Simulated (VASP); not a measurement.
Crystal: ZrS.

```xyz
2
Lattice="0.0000 2.6250 2.6250 2.6250 0.0000 2.6250 2.6250 2.6250 0.0000" Properties=species:S:1:pos:R:3 pbc="T T T"
Zr    0.0000    0.0000    0.0000
S     2.6250    2.6250    2.6250
```

- Program: VASP 6.6.1
- Task: relaxation of cell and atoms
- Functional: LDA
- Potentials or basis: VASP PAW LDA potentials, release 64 (Zr_sv, S)
- Cutoff: 500 eV
- k mesh: 10 × 10 × 10
- Occupations: fermi-dirac, width 0.02 eV
- Spin: no spin polarisation

At the start: pressure -8.8 GPa; volume 18.09 Å³/atom.

Task: Where does the relaxation end?

Result: Over 4 steps the energy falls by 33.5 meV/atom and the volume is 16.94 Å³/atom (-6.3 %); space group Fm-3m (No. 225, to 0.1 Å) before and after.

The path:
```csv
step,energy change (eV),largest force (eV/Å),pressure (GPa),volume (Å³)
1,0.0000,0.0000,-8.82,36.18
2,0.0522,0.0000,15.35,31.21
3,-0.0669,0.0000,-0.19,33.93
4,-0.0669,0.0000,0.01,33.88
```

Final structure:
```yaml
crystal:
  lattice:
    - [0.00000, 2.56834, 2.56834]
    - [2.56834, 0.00000, 2.56834]
    - [2.56834, 2.56834, 0.00000]
  atoms:
    - { symbol: Zr, position: [0.00000, 0.00000, 0.00000] }
    - { symbol: S, position: [0.50000, 0.50000, 0.50000] }
```

Caveat: the highest band is partly filled, so the run has too few bands.

The LDA cell relaxation behind this (2 atoms in its input) took 51 s of wall time on one MPI rank of Intel Xeon 8481C. The command was `mpirun -np 1 vasp_std > vasp.out`. The host was shared, so the time is rough.
